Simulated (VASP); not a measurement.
# Si3B4 (Cmmm) in VASP: relaxation of cell and atoms with PBE

Aim: the relaxation of cell and atoms of Si3B4 with PBE.

Everything below comes from runs of VASP 6.6.1. Logs are shortened: lines on timing, memory, paths and dates and some standing lists are left out, and cuts for length are marked.

### Step 1. The cell of the first run

It takes space group Cmmm (No. 65, orthorhombic). The conventional cell has a = 5.116 Å, b = 6.550 Å, c = 5.166 Å, α = 90.00°, β = 90.00°, γ = 90.00°. Si (site symmetry m2m) has 2 Si at 1.86 to 2.35 Å within 2.5 Å. Si (site symmetry mmm) has 2 B at 1.85 Å and 2 Si at 2.35 Å within 2.4 Å. B (site symmetry m2m) has 2 B at 1.67 Å within 2.2 Å. B (site symmetry mm2) has 3 B at 1.48 to 1.67 Å and 1 Si at 1.85 Å within 2.0 Å.

The cell was generated, and may not be a known phase.

### Step 2. Relaxation of cell and atoms, PBE

INCAR reads:

```
SYSTEM = Si3B4
ALGO = Normal
EDIFF = 1E-7
EDIFFG = -0.08
ENCUT = 500
GGA = PE
GGA_COMPAT = .FALSE.
IBRION = 2
ISIF = 3
ISMEAR = 0
LASPH = .TRUE.
LCHARG = .FALSE.
LREAL = .FALSE.
LWAVE = .FALSE.
NELM = 120
NELMIN = 4
NSW = 36
PREC = Accurate
SIGMA = 0.2
```

KPOINTS reads:

```
k-points
0
G
  4 4 3
  0 0 0
```

POSCAR reads:

```
Si3B4
1.0
    2.5578435200     -3.2749237200      0.0000000000
    2.5578435200      3.2749237200      0.0000000000
    0.0000000000      0.0000000000      5.1664314200
Si B
3 4
Direct
    0.3581214600      0.6418785400      0.5000000000
    0.6418785400      0.3581214600      0.5000000000
    0.0000000000      0.0000000000      0.5000000000
    0.2294420600      0.7705579400      0.0000000000
    0.7705579400      0.2294420600      0.0000000000
    0.0000000000      0.0000000000      0.8572404000
    0.0000000000      0.0000000000      0.1427596000
```

Potentials or basis: VASP PAW PBE potentials, release 64 (Si, B).

The run is started by

```console
$ cat potpaw_PBE.64/Si/POTCAR potpaw_PBE.64/B/POTCAR > POTCAR
$ mpirun -np 1 vasp_std > vasp.out
```

OUTCAR:

```text
SYSTEM = Si3B4
   EDIFF = 1E-7
   EDIFFG = -0.08
   ENCUT = 500
   GGA = PE
   IBRION = 2
   ISIF = 3
   ISMEAR = 0
   LASPH = .TRUE.
   LREAL = .FALSE.
   NELM = 120
   NELMIN = 4
   NSW = 36
   PREC = Accurate

 ion  position               nearest neighbor table
   1  0.358  0.642  0.500-   2 1.86   3 2.35   3 2.72   3 2.72   2 2.92   2 2.92
   2  0.642  0.358  0.500-   1 1.86   3 2.35   3 2.72   3 2.72   1 2.92   1 2.92
   3  0.000  0.000  0.500-   6 1.85   7 1.85   1 2.35   2 2.35   2 2.72   1 2.72   2 2.72   1 2.72

   4  0.229  0.771  0.000-   6 1.67   7 1.67
   5  0.771  0.229  0.000-   6 1.67   7 1.67
   6  0.000  0.000  0.857-   7 1.48   5 1.67   4 1.67   3 1.85
   7  0.000  0.000  0.143-   6 1.48   5 1.67   4 1.67   3 1.85

  LATTYP: Found a base centered orthorhombic cell.
 ALAT       =     5.1156870400
 B/A-ratio  =     1.2803456093
 C/A-ratio  =     1.0099193675

  Lattice vectors:

 A1 = (   2.5578435200,  -3.2749237200,   0.0000000000)
 A2 = (   2.5578435200,   3.2749237200,   0.0000000000)
 A3 = (   0.0000000000,   0.0000000000,   5.1664314200)

Analysis of symmetry for initial positions (statically):
=====================================================================
 Subroutine PRICEL returns:
 Original cell was already a primitive cell.

 Routine SETGRP: Setting up the symmetry group for a
 base centered orthorhombic supercell.

 Subroutine GETGRP returns: Found  8 space group operations
 (whereof  8 operations were pure point group operations)
 out of a pool of  8 trial point group operations.

The static configuration has the point symmetry D_2h.

Analysis of symmetry for dynamics (positions and initial velocities):
=====================================================================
 Subroutine PRICEL returns:
 Original cell was already a primitive cell.

 Routine SETGRP: Setting up the symmetry group for a
 base centered orthorhombic supercell.

 Subroutine GETGRP returns: Found  8 space group operations
 (whereof  8 operations were pure point group operations)
 out of a pool of  8 trial point group operations.

The dynamic configuration has the point symmetry D_2h.

 Subroutine INISYM returns: Found  8 space group operations
 (whereof  8 operations are pure point group operations),
 and found     1 'primitive' translations

----------------------------------------------------------------------------------------

                                     Primitive cell

  volume of cell :      86.5557

  direct lattice vectors                    reciprocal lattice vectors
     2.557843520 -3.274923720  0.000000000     0.195477165 -0.152675312  0.000000000
     2.557843520  3.274923720  0.000000000     0.195477165  0.152675312  0.000000000
     0.000000000  0.000000000  5.166431420     0.000000000  0.000000000  0.193557200

  length of vectors
     4.155440872  4.155440872  5.166431420     0.248034419  0.248034419  0.193557200

  position of ions in fractional coordinates (direct lattice)
     0.358121460  0.641878540  0.500000000
     0.641878540  0.358121460  0.500000000
     0.000000000  0.000000000  0.500000000
     0.229442060  0.770557940  0.000000000
     0.770557940  0.229442060  0.000000000
     0.000000000  0.000000000  0.857240400
     0.000000000  0.000000000  0.142759600

  ion indices of the primitive-cell ions
   primitive index   ion index
                 1           1
                 2           2
                 3           3
                 4           4
                 5           5
                 6           6
                 7           7

----------------------------------------------------------------------------------------

 KPOINTS: k-points

Automatic generation of k-mesh.
 Grid dimensions read from file:
 generate k-points for:    4    4    3

 Generating k-lattice:

  Cartesian coordinates                     Fractional coordinates (reciprocal lattice)
     0.048869291 -0.038168828  0.000000000     0.250000000 -0.000000000  0.000000000
     0.048869291  0.038168828  0.000000000    -0.000000000  0.250000000  0.000000000
     0.000000000  0.000000000  0.064519067     0.000000000  0.000000000  0.333333333

  Length of vectors
     0.062008605  0.062008605  0.064519067

  Shift w.r.t. Gamma in fractional coordinates (k-lattice)
     0.000000000  0.000000000  0.000000000

 Subroutine IBZKPT returns following result:
 ===========================================

 Found     14 irreducible k-points:

 Following reciprocal coordinates:
            Coordinates               Weight
  0.000000  0.000000  0.000000      1.000000
  0.250000 -0.000000  0.000000      4.000000
  0.500000 -0.000000  0.000000      2.000000
  0.250000  0.250000  0.000000      2.000000
  0.500000  0.250000  0.000000      4.000000
 -0.250000  0.250000  0.000000      2.000000
  0.500000  0.500000  0.000000      1.000000
  0.000000  0.000000  0.333333      2.000000
  0.250000 -0.000000  0.333333      8.000000
  0.500000 -0.000000  0.333333      4.000000
  0.250000  0.250000  0.333333      4.000000
  0.500000  0.250000  0.333333      8.000000
 -0.250000  0.250000  0.333333      4.000000
  0.500000  0.500000  0.333333      2.000000
   k-points           NKPTS =     14   k-points in BZ     NKDIM =     14   number of bands    NBANDS=     16
   number of dos      NEDOS =    301   number of ions     NIONS =      7
   total plane-waves  NPLWV =  36000
   dimension x,y,z NGX =    30 NGY =   30 NGZ =   40
   dimension x,y,z NGXF=    60 NGYF=   60 NGZF=   80
   ions per type =               3   4
   NGX,Y,Z   is equivalent  to a cutoff of  12.00, 12.00, 12.87 a.u.
   NGXF,Y,Z  is equivalent  to a cutoff of  24.00, 24.00, 25.74 a.u.
 SYSTEM =  Si3B4
   PREC   = accura    normal or accurate (medium, high low for compatibility)
   ISTART =      0    job   : 0-new  1-cont  2-samecut
   ICHARG =      2    charge: 1-file 2-atom 10-const
   ISPIN  =      1    spin polarized calculation?
   LNONCOLLINEAR =      F non collinear calculations
   LSORBIT =      F    spin-orbit coupling
   LASPH  =      T    aspherical Exc in radial PAW
   ENCUT  =  500.0 eV  36.75 Ry    6.06 a.u.   7.58  7.58  9.42*2*pi/ulx,y,z
   NELM   =    120;   NELMIN=  4; NELMDL= -5     # of ELM steps
   EDIFF  = 0.1E-06   stopping-criterion for ELM
   LREAL  =      F    real-space projection
   EDIFFG = -.8E-01   stopping-criterion for IOM
   NSW    =     36    number of steps for IOM
   IBRION =      2    ionic relax: 0-MD 1-quasi-New 2-CG
   NFREE  =      1    steps in history (QN), initial steepest desc. (CG)
   ISIF   =      3    stress and relaxation
   ISYM   =      2    0-nonsym 1-usesym 2-fastsym
   POTIM  = 0.5000    time-step for ionic-motion
   TEBEG  =    0.0;   TEEND  =   0.0 temperature during run
   PSTRESS=    0.0 pullay stress
   NELECT =      24.0000    total number of electrons
   NUPDOWN=      -1.0000    fix difference up-down
   EMIN   =  10.00;   EMAX   =-10.00  energy-range for DOS
   EFERMI =   0.00;   METHOD = LEGACY
   ISMEAR =     0;   SIGMA  =   0.20  broadening in eV -4-tet -1-fermi 0-gaus
   EFERMI_NEDOS =   21; number of points for ismear=-14 and -15
   IALGO  =     38    algorithm
   IMIX   =      4    mixing-type and parameters
     AMIX     =   0.40;   BMIX     =  1.00
     AMIX_MAG =   1.60;   BMIX_MAG =  1.00
  volume/ion in A,a.u.               =      12.37        83.44
  Fermi-wavevector in a.u.,A,eV,Ry     =   1.067530  2.017339 15.505467  1.139620
  Thomas-Fermi vector in A             =   2.203149
   LORBIT       =      0    0 simple, 1 ext, 2 COOP (PROOUT), +10 PAW based schemes
   GGA     = PE    functional components
   LHFCALC =     F    Hartree Fock is set to
   AEXX    =    0.0000 exact exchange contribution
   IVDW    =     0    specifies the selected vdW correction
   LEPSILON=     F    determine dielectric tensor
   LRPA    =     F    only Hartree local field effects (RPA)
 conjugate gradient relaxation of ions
 non-spin polarized calculation
 Gauss-broadening in eV      SIGMA  =   0.20
  energy-cutoff  :      500.00
  volume of cell :       86.56
 maximum number of plane-waves:      2217
   NGX = 15   NGY = 15   NGZ = 19

--------------------------------------- Ionic step        1  -------------------------------------------

 number of electron      23.9999999 magnetization

 Free energy of the ion-electron system (eV)
  ---------------------------------------------------
  ext. energy  EPLUGINS =         0.00000000
  ---------------------------------------------------
  free energy    TOTEN  =       -32.11238371 eV

  energy without entropy =      -32.07767097  energy(sigma->0) =      -32.09502734

------------------------ aborting loop because EDIFF is reached ----------------------------------------

  FORCE on cell =-STRESS in cart. coord.  units (eV):
  Direction    XX          YY          ZZ          XY          YZ          ZX
  --------------------------------------------------------------------------------------
  -------------------------------------------------------------------------------------
  Total       -4.5929879     28.3189033      5.8230069      0.0000000      0.0000000      0.0000000
  in kB      -85.0178376    524.1929634    107.7859265      0.0000000      0.0000000      0.0000000
  external PRESSURE =     182.3203508 kB  Pullay stress =       0.0000000 kB
[... 104 lines left out ...]
  FREE ENERGIE OF THE ION-ELECTRON SYSTEM (eV)
  ---------------------------------------------------
  free  energy   TOTEN  =       -33.3861856883 eV

  energy  without entropy=      -33.3302124893  energy(sigma->0) =      -33.35819909

 E-fermi :   4.6267     XC(G=0):  -9.9372

 val. band max:        4.5472890443   @ k =   0.2500   0.2500   0.0000
 cond. band min:       4.6365675461   @ k =   0.5000   0.2500   0.0000
 fundamental gap:      0.0892785018
 Fermi energy:         4.6267478024

 k-point     1 :       0.0000    0.0000    0.0000
  band No.  band energies     occupation
      1      -8.1251      2.00000
      2      -4.8451      2.00000
      3      -2.5046      2.00000
      4      -2.0835      2.00000
      5      -0.5457      2.00000
      6       1.0633      2.00000
[... 243 lines left out ...]
      3      -4.8978      2.00000
      4      -3.1539      2.00000
      5      -1.1023      2.00000
      6      -0.6211      2.00000
[... 8 lines left out ...]
     15       7.3686      0.00000
     16       7.5500      0.00000

[... ionic steps 4 to 18 ...]

--------------------------------------- Ionic step       19  -------------------------------------------

 number of electron      23.9999997 magnetization

------------------------ aborting loop because EDIFF is reached ----------------------------------------
[... 77 lines left out ...]
--------------------------------------- Ionic step       21  -------------------------------------------

 number of electron      23.9999998 magnetization

 Free energy of the ion-electron system (eV)
  ---------------------------------------------------
  ext. energy  EPLUGINS =         0.00000000
  ---------------------------------------------------
  free energy    TOTEN  =       -35.99830525 eV

  energy without entropy =      -35.95545654  energy(sigma->0) =      -35.97688090

 E-fermi :   6.2754     XC(G=0): -10.4956

 val. band max:        6.2587108672   @ k =   0.2500  -0.0000   0.0000
 cond. band min:       6.2925065699   @ k =   0.2500   0.2500   0.0000
 fundamental gap:      0.0337957027
 Fermi energy:         6.2754280887

 k-point     1 :       0.0000    0.0000    0.0000
  band No.  band energies     occupation
      1      -7.7155      2.00000
      2      -4.6492      2.00000
      3      -1.5402      2.00000
      4      -0.4422      2.00000
      5       0.3554      2.00000
      6       2.2680      2.00000
[... 289 lines left out ...]
  FREE ENERGIE OF THE ION-ELECTRON SYSTEM (eV)
  ---------------------------------------------------
  free  energy   TOTEN  =       -35.9983052462 eV

  energy  without entropy=      -35.9554565441  energy(sigma->0) =      -35.97688090

 reached required accuracy - stopping structural energy minimisation
```

Wall time 7.2 min (1 thread of Intel Xeon (Emerald Rapids), shared host); peak memory 0.18 GiB.

Results:

| Property | Result |
| --- | --- |
| Free energy | -35.9983 eV |
| Relaxed volume | 12.35 Å³/atom |
| Relaxed cell | a = 4.523 Å, b = 4.523 Å, c = 5.540 Å, α = 90.00°, β = 90.00°, γ = 130.28° |
| Space group after relaxing (to 0.1 Å) | Cmmm (No. 65) |
| Energy gained by relaxing | 555.1 meV/atom |
| Ionic steps | 21 |
| Pressure after relaxing | -0.4 GPa |
| Largest force after relaxing | 0.032 eV/Å |
| Band gap on the k mesh | zero (bands 12 and 13 overlap by 2.65 eV) |

Forces on the atoms (eV/Å):
```
Si   0.000  0.032  0.000
Si   0.000 -0.032  0.000
Si   0.000  0.000  0.000
B    0.000  0.021  0.000
B    0.000 -0.021  0.000
B    0.000  0.000  0.029
B    0.000  0.000 -0.029
```

Stress tensor (GPa, compression positive):
```
-0.10  0.00  0.00
 0.00 -0.14  0.00
 0.00  0.00 -0.92
```

The path:
```tsv
step	energy change (eV)	largest force (eV/Å)	pressure (GPa)	volume (Å³)
1	0.0000	9.8256	18.23	86.56
2	-0.9869	2.3350	-8.03	104.19
3	-1.2738	2.1416	-7.51	101.87
4	-1.4748	2.0179	-6.84	100.05
5	-1.9808	1.4684	-1.73	93.30
6	-1.8998	0.5016	3.53	90.25
7	-1.9943	1.2766	-0.75	92.59
8	-1.9978	1.1186	-0.16	92.20
9	-2.4340	1.5770	-3.39	92.61
10	-2.5278	3.0381	-4.22	92.73
11	-2.7539	1.9591	-4.80	92.14
12	-3.1196	0.8792	-5.10	90.58
13	-3.3493	3.4401	-0.45	86.64
14	-3.3611	2.6833	-2.05	87.77
15	-3.5792	2.1563	-0.03	86.29
16	-3.6882	1.7218	2.65	84.72
17	-3.8006	1.0103	1.16	85.56
18	-3.8381	0.7705	0.13	86.37
19	-3.8672	0.5111	-0.43	86.58
20	-3.8817	0.2281	-1.06	86.86
21	-3.8859	0.0324	-0.39	86.45
```

Final structure:
```yaml
crystal:
  lattice:
    - [1.90123, -4.10378, 0.00000]
    - [1.90123, 4.10378, 0.00000]
    - [0.00000, 0.00000, 5.53979]
  atoms:
    - { symbol: Si, position: [0.33006, 0.66994, 0.50000] }
    - { symbol: Si, position: [0.66994, 0.33006, 0.50000] }
    - { symbol: Si, position: [0.00000, 0.00000, 0.50000] }
    - { symbol: B, position: [0.19356, 0.80644, 0.00000] }
    - { symbol: B, position: [0.80644, 0.19356, 0.00000] }
    - { symbol: B, position: [0.00000, 0.00000, 0.85630] }
    - { symbol: B, position: [0.00000, 0.00000, 0.14370] }
```

Levels at points of the mesh, in eV from the Fermi level:
```tsv
k point	band 8	band 9	band 10	band 11	band 12	band 13	band 14	band 15	band 16
(0.00, 0.00, 0.00)	-3.34	-3.11	-1.76	-0.68	-0.60	-0.54	-0.40	0.38	2.25
(0.50, 0.00, 0.00)	-3.49	-3.39	-3.38	-0.62	-0.30	0.42	0.43	2.56	3.22
(0.50, 0.50, 0.00)	-3.11	-2.06	-1.18	0.87	1.96	2.04	2.34	3.31	3.78
```

Caveat: the k points lie up to 0.46 Å⁻¹ apart in the final cell, too coarse for converged energies and pressures of a metal; the relaxation stopped at a loose force limit of 0.08 eV/Å, so its end isn't a converged minimum.

The gap in the log of VASP goes by the Fermi energy; the results here count the filled bands.